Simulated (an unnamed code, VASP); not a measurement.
**Two plane-wave programs on Hf16N**

```
Hf N
1.0
     6.41129    0.00000    0.00000
    -3.20565    5.55234    0.00000
     0.00000    0.00000   10.12154
Hf N
16 1
Direct
  0.16865 0.33423 0.12398
  0.33421 0.16865 0.37627
  0.16637 0.33310 0.62609
  0.33305 0.16637 0.87416
  0.16646 0.83314 0.11944
  0.33422 0.66534 0.37628
  0.16647 0.83314 0.62292
  0.33307 0.66648 0.87417
  0.66536 0.33424 0.12397
  0.83312 0.16647 0.38080
  0.66649 0.33308 0.62608
  0.83309 0.16644 0.87731
  0.66536 0.83093 0.12398
  0.83094 0.66536 0.37627
  0.66652 0.83325 0.62608
  0.83317 0.66647 0.87416
  0.49979 0.49981 0.25012
```

Alike in both runs: functional PBE; k mesh 3 × 3 × 2; occupations methfessel-paxton of order 1, width 0.1 eV; no spin polarisation.

The unnamed code relaxed the structure, and its values are those at the end. VASP's run is a single point on that final structure, the one shown.

|  | VASP | unnamed code |
| --- | --- | --- |
| version | VASP 6.6.1 | unnamed code |
| potentials or method | VASP PAW PBE potentials, release 64 (Hf_pv, N) | plane-wave PAW DFT |
| plane-wave cutoff (eV) | 520 | 420 |
| valence electrons in the cell | 165 | 421 |

|  | VASP | unnamed code | unnamed code less VASP |
| --- | --- | --- | --- |
| rms of the force components (eV/Å) | 0.026 | 0.003 | -0.0225 |

With one functional, cell and mesh, what is left measures potentials, basis and numerics. VASP's potentials hold 165 valence electrons a cell and the unnamed code's 421, so a difference there can come from the potentials and not from the codes.

The k mesh is coarse, so the values compare programs but aren't converged. Spin-orbit coupling is off throughout.

How long it took:

|  | unnamed code | VASP |
| --- | --- | --- |
| wall time | 18 s | not given |
| run on | 2 threads | 1 core |
| processor | AMD EPYC 7R13 (Zen 3) | Intel Xeon 8259CL |
| GPUs | 1 NVIDIA H100 GPU | none |
| launch command | not recorded | `mpirun -np 1 vasp_std > vasp.out` |

Each time is that of a single run on a shared host, so it is rough. The unnamed code's time covers its whole relaxation, of 5 steps. The unnamed code was a development build. These times show the scale of the cost.
